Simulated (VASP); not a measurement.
# Mg2Si3N (R3m) in VASP: single point with PBE

Aim: the single point of Mg2Si3N with PBE.

Program: VASP 6.6.1. These are calculated values, not measurements. Logs are shortened: lines on timing, memory, paths and dates and some standing lists are left out, and cuts for length are marked.

### 1 The cell of the first run

The structure is trigonal, space group R3m (No. 160). Conventional cell: a = 4.640 Å, b = 4.640 Å, c = 22.236 Å, α = 90.00°, β = 90.00°, γ = 120.00°. Within 2.6 Å of Mg (site symmetry 3m) lie 1 N at 1.95 Å. Mg (site symmetry 3m) has 3 N at 2.69 Å and 3 Si at 3.04 Å and 3 Mg at 3.46 Å within 3.5 Å. Within 3.1 Å of Si (site symmetry m) lie 4 Si at 2.32 Å and 2 Mg at 2.83 to 3.04 Å. N (site symmetry 3m) has 4 Mg at 1.95 to 2.69 Å within 2.7 Å.

The cell was generated, and may not be a known phase.

### 2 Single point, PBE

File INCAR:

```
SYSTEM = Mg2Si3N
PREC = Accurate ; ENCUT = 600
EDIFF = 1E-6 ; ISMEAR = 0
SIGMA = 0.2 ; LREAL = .False.
LASPH = .True. ; NELM = 120
ALGO = Normal ; ISIF = 2
LWAVE = .False. ; LCHARG = .False.
GGA = PE ; NBANDS = 20
GGA_COMPAT = .False.
```

File KPOINTS:

```
regular mesh
0
Gamma
  4 4 4
  0 0 0
```

File POSCAR:

```
Mg2Si3N
1.0
    2.3197554303      1.3393114222      7.4119871707
   -2.3197554303      1.3393114222      7.4119871707
    0.0000000000     -2.6786228443      7.4119871707
Mg Si N
2 3 1
Direct
    0.0501823763      0.0501823763      0.0501823763
    0.6184558127      0.6184558127      0.6184558127
    0.3293515687      0.8287430970      0.3293515687
    0.3293515687      0.3293515687      0.8287430970
    0.8287430970      0.3293515687      0.3293515687
    0.9623961966      0.9623961966      0.9623961966
```

Potentials or basis: VASP PAW PBE potentials, release 64 (Mg, Si, N).

Run with:

```sh
cat potpaw_PBE.64/Mg/POTCAR potpaw_PBE.64/Si/POTCAR potpaw_PBE.64/N/POTCAR > POTCAR
mpirun -np 1 vasp_std > vasp.out
```

OUTCAR:

```text
SYSTEM = Mg2Si3N
   PREC = Accurate
   ENCUT = 600
   EDIFF = 1E-6
   ISMEAR = 0
   LREAL = .False.
   LASPH = .True.
   NELM = 120
   ISIF = 2
   GGA = PE

 ion  position               nearest neighbor table
   1  0.050  0.050  0.050-   6 1.95   5 2.83   3 2.83   4 2.83   2 3.46   2 3.46   2 3.46
   2  0.618  0.618  0.618-   6 2.69   6 2.69   6 2.69   5 3.04   3 3.04   4 3.04   1 3.46   1 3.46
                             1 3.46
   3  0.329  0.829  0.329-   5 2.32   4 2.32   5 2.32   4 2.32   1 2.83   2 3.04
   4  0.329  0.329  0.829-   3 2.32   5 2.32   3 2.32   5 2.32   1 2.83   2 3.04
   5  0.829  0.329  0.329-   3 2.32   4 2.32   3 2.32   4 2.32   1 2.83   2 3.04
   6  0.962  0.962  0.962-   1 1.95   2 2.69   2 2.69   2 2.69

  LATTYP: Found a trigonal (rhomboedric) cell.
 ALAT       =     7.8811530984
 COS(alpha) =     0.8267254150

  Lattice vectors:

 A1 = (   2.3197554303,   1.3393114222,   7.4119871707)
 A2 = (  -2.3197554303,   1.3393114222,   7.4119871707)
 A3 = (   0.0000000000,  -2.6786228443,   7.4119871707)

Analysis of symmetry for initial positions (statically):
=====================================================================
 Subroutine PRICEL returns:
 Original cell was already a primitive cell.

 Routine SETGRP: Setting up the symmetry group for a
 trigonal (rhombohedral) supercell.

 Subroutine GETGRP returns: Found  6 space group operations
 (whereof  6 operations were pure point group operations)
 out of a pool of 12 trial point group operations.

The static configuration has the point symmetry C_3v.

Analysis of symmetry for dynamics (positions and initial velocities):
=====================================================================
 Subroutine PRICEL returns:
 Original cell was already a primitive cell.

 Routine SETGRP: Setting up the symmetry group for a
 trigonal (rhombohedral) supercell.

 Subroutine GETGRP returns: Found  6 space group operations
 (whereof  6 operations were pure point group operations)
 out of a pool of 12 trial point group operations.

The dynamic configuration has the point symmetry C_3v.

 Subroutine INISYM returns: Found  6 space group operations
 (whereof  6 operations are pure point group operations),
 and found     1 'primitive' translations

----------------------------------------------------------------------------------------

                                     Primitive cell

  volume of cell :     138.1687

  direct lattice vectors                    reciprocal lattice vectors
     2.319755430  1.339311422  7.411987171     0.215539963  0.124442056  0.044972195
    -2.319755430  1.339311422  7.411987171    -0.215539963  0.124442056  0.044972195
     0.000000000 -2.678622844  7.411987171     0.000000000 -0.248884112  0.044972195

  length of vectors
     7.881153098  7.881153098  7.881153098     0.252914609  0.252914609  0.252914609

  position of ions in fractional coordinates (direct lattice)
     0.050182376  0.050182376  0.050182376
     0.618455813  0.618455813  0.618455813
     0.329351569  0.828743097  0.329351569
     0.329351569  0.329351569  0.828743097
     0.828743097  0.329351569  0.329351569
     0.962396197  0.962396197  0.962396197

  ion indices of the primitive-cell ions
   primitive index   ion index
                 1           1
                 2           2
                 3           3
                 4           4
                 5           5
                 6           6

----------------------------------------------------------------------------------------

 KPOINTS: regular mesh

Automatic generation of k-mesh.
 Grid dimensions read from file:
 generate k-points for:    4    4    4

 Generating k-lattice:

  Cartesian coordinates                     Fractional coordinates (reciprocal lattice)
     0.053884991  0.031110514  0.011243049     0.250000000  0.000000000  0.000000000
    -0.053884991  0.031110514  0.011243049     0.000000000  0.250000000  0.000000000
     0.000000000 -0.062221028  0.011243049    -0.000000000 -0.000000000  0.250000000

  Length of vectors
     0.063228652  0.063228652  0.063228652

  Shift w.r.t. Gamma in fractional coordinates (k-lattice)
     0.000000000  0.000000000  0.000000000

 Subroutine IBZKPT returns following result:
 ===========================================

 Found     13 irreducible k-points:

 Following reciprocal coordinates:
            Coordinates               Weight
  0.000000  0.000000  0.000000      1.000000
  0.250000  0.000000  0.000000      6.000000
  0.500000  0.000000  0.000000      3.000000
  0.250000  0.250000  0.000000      6.000000
  0.500000  0.250000 -0.000000     12.000000
 -0.250000  0.250000  0.000000      6.000000
  0.500000  0.500000  0.000000      3.000000
  0.250000  0.250000  0.250000      2.000000
  0.500000  0.250000  0.250000      6.000000
 -0.250000  0.250000  0.250000      6.000000
  0.500000  0.500000  0.250000      6.000000
 -0.250000  0.500000  0.250000      6.000000
  0.500000  0.500000  0.500000      1.000000
   k-points           NKPTS =     13   k-points in BZ     NKDIM =     13   number of bands    NBANDS=     20
   number of dos      NEDOS =    301   number of ions     NIONS =      6
   total plane-waves  NPLWV = 262144
   dimension x,y,z NGX =    64 NGY =   64 NGZ =   64
   dimension x,y,z NGXF=   128 NGYF=  128 NGZF=  128
   ions per type =               2   3   1
   NGX,Y,Z   is equivalent  to a cutoff of  13.50, 13.50, 13.50 a.u.
   NGXF,Y,Z  is equivalent  to a cutoff of  27.00, 27.00, 27.00 a.u.
 SYSTEM =  Mg2Si3N
   PREC   = accura    normal or accurate (medium, high low for compatibility)
   ISTART =      0    job   : 0-new  1-cont  2-samecut
   ICHARG =      2    charge: 1-file 2-atom 10-const
   ISPIN  =      1    spin polarized calculation?
   LNONCOLLINEAR =      F non collinear calculations
   LSORBIT =      F    spin-orbit coupling
   LASPH  =      T    aspherical Exc in radial PAW
   ENCUT  =  600.0 eV  44.10 Ry    6.64 a.u.  15.74 15.74 15.74*2*pi/ulx,y,z
   NELM   =    120;   NELMIN=  2; NELMDL= -5     # of ELM steps
   EDIFF  = 0.1E-05   stopping-criterion for ELM
   LREAL  =      F    real-space projection
   EDIFFG = 0.1E-04   stopping-criterion for IOM
   NSW    =      0    number of steps for IOM
   IBRION =     -1    ionic relax: 0-MD 1-quasi-New 2-CG
   NFREE  =      0    steps in history (QN), initial steepest desc. (CG)
   ISIF   =      2    stress and relaxation
   ISYM   =      2    0-nonsym 1-usesym 2-fastsym
   POTIM  = 0.5000    time-step for ionic-motion
   TEBEG  =    0.0;   TEEND  =   0.0 temperature during run
   PSTRESS=    0.0 pullay stress
   NELECT =      21.0000    total number of electrons
   NUPDOWN=      -1.0000    fix difference up-down
   EMIN   =  10.00;   EMAX   =-10.00  energy-range for DOS
   EFERMI =   0.00;   METHOD = LEGACY
   ISMEAR =     0;   SIGMA  =   0.20  broadening in eV -4-tet -1-fermi 0-gaus
   EFERMI_NEDOS =   21; number of points for ismear=-14 and -15
   IALGO  =     38    algorithm
   IMIX   =      4    mixing-type and parameters
     AMIX     =   0.40;   BMIX     =  1.00
     AMIX_MAG =   1.60;   BMIX_MAG =  1.00
  volume/ion in A,a.u.               =      23.03       155.40
  Fermi-wavevector in a.u.,A,eV,Ry     =   0.873665  1.650987 10.385187  0.763290
  Thomas-Fermi vector in A             =   1.993087
   LORBIT       =      0    0 simple, 1 ext, 2 COOP (PROOUT), +10 PAW based schemes
   GGA     = PE    functional components
   LHFCALC =     F    Hartree Fock is set to
   AEXX    =    0.0000 exact exchange contribution
   IVDW    =     0    specifies the selected vdW correction
   LEPSILON=     F    determine dielectric tensor
   LRPA    =     F    only Hartree local field effects (RPA)
 non-spin polarized calculation
 Gauss-broadening in eV      SIGMA  =   0.20
  energy-cutoff  :      600.00
  volume of cell :      138.17
 maximum number of plane-waves:      4637
 NGX is ok and might be reduce to    64

 number of electron      21.0000000 magnetization

 Free energy of the ion-electron system (eV)
  ---------------------------------------------------
  ext. energy  EPLUGINS =         0.00000000
  ---------------------------------------------------
  free energy    TOTEN  =       -23.04795487 eV

  energy without entropy =      -22.93721724  energy(sigma->0) =      -22.99258605

 E-fermi :   2.4882     XC(G=0):  -8.2266

 val. band max:        2.4478811411   @ k =   0.2500   0.0000   0.0000
 cond. band min:       2.5049198186   @ k =   0.2500   0.2500   0.0000
 fundamental gap:      0.0570386775
 Fermi energy:         2.4881763306

 k-point     1 :       0.0000    0.0000    0.0000
  band No.  band energies     occupation
      1      -9.5238      2.00000
      2      -9.0157      2.00000
      3      -3.4672      2.00000
      4      -2.0283      2.00000
      5      -0.5621      2.00000
      6      -0.5621      2.00000
[... 12 lines left out ...]
     19       8.2298      0.00000
     20       8.2298      0.00000

 k-point     2 :       0.2500    0.0000    0.0000
  band No.  band energies     occupation
      1      -9.2212      2.00000
      2      -8.8147      2.00000
      3      -5.0531      2.00000
      4      -1.6709      2.00000
      5      -1.6684      2.00000
      6      -0.9972      2.00000
[... 12 lines left out ...]
     19       8.5596      0.00000
     20       8.7535      0.00000

 k-point     3 :       0.5000    0.0000    0.0000
  band No.  band energies     occupation
      1      -9.0722      2.00000
      2      -8.0223      2.00000
      3      -6.6790      2.00000
      4      -2.1714      2.00000
      5      -1.4668      2.00000
      6      -0.7270      2.00000
[... 12 lines left out ...]
     19       7.6350      0.00000
     20       8.7144      0.00000

 k-point     4 :       0.2500    0.2500    0.0000
  band No.  band energies     occupation
      1      -9.2110      2.00000
      2      -8.8268      2.00000
      3      -5.0546      2.00000
      4      -1.6739      2.00000
      5      -1.6472      2.00000
      6      -1.0166      2.00000
[... 12 lines left out ...]
     19       8.4279      0.00000
     20       8.5071      0.00000

 k-point     5 :       0.5000    0.2500   -0.0000
  band No.  band energies     occupation
      1      -9.0734      2.00000
      2      -8.0798      2.00000
      3      -6.4793      2.00000
      4      -3.2714      2.00000
      5      -0.8751      2.00000
      6       0.4269      2.00000
[... 12 lines left out ...]
     19       8.4316      0.00000
     20       9.4380      0.00000

 k-point     6 :      -0.2500    0.2500    0.0000
  band No.  band energies     occupation
      1      -9.0783      2.00000
      2      -8.0719      2.00000
      3      -6.4796      2.00000
      4      -3.2694      2.00000
      5      -0.8325      2.00000
      6       0.3299      2.00000
[... 12 lines left out ...]
     19       8.8416      0.00000
     20       8.9937      0.00000

 k-point     7 :       0.5000    0.5000    0.0000
  band No.  band energies     occupation
      1      -9.0693      2.00000
      2      -8.0205      2.00000
      3      -6.6906      2.00000
      4      -2.1792      2.00000
      5      -1.4735      2.00000
      6      -0.8335      2.00000
[... 12 lines left out ...]
     19       7.9447      0.00000
     20       8.7819      0.00000

 k-point     8 :       0.2500    0.2500    0.2500
  band No.  band energies     occupation
      1      -9.4909      2.00000
      2      -9.0578      2.00000
      3      -3.4608      2.00000
      4      -1.9600      2.00000
      5      -0.5621      2.00000
      6      -0.5621      2.00000
[... 12 lines left out ...]
     19       8.1750      0.00000
     20       9.2064      0.00000

 k-point     9 :       0.5000    0.2500    0.2500
  band No.  band energies     occupation
      1      -9.1745      2.00000
      2      -8.8707      2.00000
      3      -5.0512      2.00000
      4      -1.6696      2.00000
      5      -1.6393      2.00000
      6      -0.9885      2.00000
[... 12 lines left out ...]
     19       8.6717      0.00000
     20       9.0253      0.00000

 k-point    10 :      -0.2500    0.2500    0.2500
  band No.  band energies     occupation
      1      -9.0708      2.00000
      2      -8.0214      2.00000
      3      -6.6848      2.00000
      4      -2.1753      2.00000
      5      -1.4717      2.00000
      6      -0.7671      2.00000
[... 12 lines left out ...]
     19       7.9756      0.00000
     20       8.7258      0.00000

 k-point    11 :       0.5000    0.5000    0.2500
  band No.  band energies     occupation
      1      -9.1603      2.00000
      2      -8.8868      2.00000
      3      -5.0527      2.00000
      4      -1.6750      2.00000
      5      -1.6171      2.00000
      6      -1.0061      2.00000
[... 12 lines left out ...]
     19       8.3905      0.00000
     20       8.8144      0.00000

 k-point    12 :      -0.2500    0.5000    0.2500
  band No.  band energies     occupation
      1      -9.0685      2.00000
      2      -8.0878      2.00000
      3      -6.4791      2.00000
      4      -3.2737      2.00000
      5      -0.9058      2.00000
      6       0.4981      2.00000
[... 12 lines left out ...]
     19       8.7960      0.00000
     20       9.6002      0.00000

 k-point    13 :       0.5000    0.5000    0.5000
  band No.  band energies     occupation
      1      -9.4503      2.00000
      2      -9.1074      2.00000
      3      -3.4547      2.00000
      4      -1.8863      2.00000
      5      -0.5620      2.00000
      6      -0.5620      2.00000
[... 12 lines left out ...]
     19       8.2412      0.00000
     20       8.8606      0.00000

------------------------ aborting loop because EDIFF is reached ----------------------------------------

  FORCE on cell =-STRESS in cart. coord.  units (eV):
  Direction    XX          YY          ZZ          XY          YZ          ZX
  --------------------------------------------------------------------------------------
  -------------------------------------------------------------------------------------
  Total       -0.1383130     -0.1383130     -0.1154270      0.0000000     -0.0000000      0.0000000
  in kB       -1.6038511     -1.6038511     -1.3384689      0.0000000     -0.0000000      0.0000000
  external PRESSURE =      -1.5153904 kB  Pullay stress =       0.0000000 kB

 VOLUME and BASIS-vectors are now :
 -----------------------------------------------------------------------------
  energy-cutoff  :      600.00
  volume of cell :      138.17
      direct lattice vectors                 reciprocal lattice vectors
     2.319755430  1.339311422  7.411987171     0.215539963  0.124442056  0.044972195
    -2.319755430  1.339311422  7.411987171    -0.215539963  0.124442056  0.044972195
     0.000000000 -2.678622844  7.411987171     0.000000000 -0.248884112  0.044972195

 POSITION                                       TOTAL-FORCE (eV/Angst)
 -----------------------------------------------------------------------------------
      0.00000      0.00000      1.11585        -0.000000      0.000000      0.005475
      0.00000      0.00000     13.75196        -0.000000      0.000000      0.029148
     -1.15847      0.66884     11.02493         0.008699     -0.005022     -0.007878
      0.00000     -1.33768     11.02493        -0.000000      0.010045     -0.007878
      1.15847      0.66884     11.02493        -0.008699     -0.005022     -0.007878
      0.00000      0.00000     21.39980        -0.000000     -0.000000     -0.010990
 -----------------------------------------------------------------------------------
    total drift:                                0.000000     -0.000000      0.000260

  FREE ENERGIE OF THE ION-ELECTRON SYSTEM (eV)
  ---------------------------------------------------
  free  energy   TOTEN  =       -23.0479548685 eV

  energy  without entropy=      -22.9372172351  energy(sigma->0) =      -22.99258605
```

It took 3.7 min on 1 thread of Intel Xeon 8481C, shared host; peak memory 0.54 GiB.

Results:

```
Free energy            : -23.0480 eV
Pressure               : -0.2 GPa
Largest force          : 0.029 eV/Å
Band gap on the k mesh : zero (an odd number of electrons rules out a gap without spin polarisation)
```

Forces in eV/Å, atoms in the order of the input:
```
Mg   0.000  0.000  0.005
Mg   0.000  0.000  0.029
Si   0.009 -0.005 -0.008
Si   0.000  0.010 -0.008
Si  -0.009 -0.005 -0.008
N    0.000  0.000 -0.011
```

Levels at points of the mesh, in eV from the Fermi level:
```
           k point  band 6  band 7  band 8  band 9  band 10  band 11  band 12  band 13  band 14  band 15
(0.00, 0.00, 0.00)   -3.05   -2.04   -2.04   -1.19    -0.52    -0.52    -0.32     2.63     2.63     2.88
(0.50, 0.00, 0.00)   -3.22   -2.12   -1.84   -0.89    -0.40     1.65     1.99     2.28     2.53     3.09
(0.50, 0.50, 0.00)   -3.32   -2.11   -1.36   -0.78    -0.69     1.74     1.75     2.38     2.51     2.79
(0.50, 0.50, 0.50)   -3.05   -2.05   -2.05   -1.75    -0.50    -0.50     0.82     1.77     2.71     2.71
```

Caveat: the k points lie up to 0.40 Å⁻¹ apart, too coarse for converged energies and pressures of a metal; an odd number of electrons without spin polarisation forces a metal; a magnetic or distorted state may lie lower.

The gap in the log of VASP goes by the Fermi energy; the results here count the filled bands.